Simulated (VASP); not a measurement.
A run of VASP 6.6.1 is set up as follows.

File INCAR:

```
ALGO = Normal
EDIFF = 1E-6
ENCUT = 500
GGA = PE
GGA_COMPAT = F
ISIF = 2
ISMEAR = 0
LASPH = T
LCHARG = T
LELF = T
LREAL = F
LVHAR = T
LWAVE = F
NBANDS = 15
NELM = 120
PREC = Accurate
SIGMA = 0.05
```

Contents of KPOINTS:

```
k-points
0
Gamma
  8 8 8
```

File POSCAR:

```
RaSe
1.0
    0.0000000000      3.6942077861      3.6942077861
    3.6942077861      0.0000000000      3.6942077861
    3.6942077861      3.6942077861      0.0000000000
Ra Se
1 1
Direct
    0.0000000000      0.0000000000      0.0000000000
    0.2500000000      0.2500000000      0.2500000000
```

Potentials or basis: VASP PAW PBE potentials, release 64 (Ra_sv, Se).

The run is started by

```bash
$ cat potpaw_PBE.64/Ra_sv/POTCAR potpaw_PBE.64/Se/POTCAR > POTCAR
$ mpirun -np 1 vasp_std > vasp.out
```

Q: What does it give for the pressure?

A: 1.4 GPa.

Q: What does it give for the band gap on the k mesh?

A: 2.03 eV (least direct gap 2.74 eV).

Caveat: spin-orbit coupling is left out, which moves the levels of the heavy elements. A k mesh can miss the band edges.

Timing: the PBE single point behind this (2 atoms in its input) took 2.8 min of wall time on one MPI rank of Intel Xeon 8259CL. The host was shared, so the time is rough.
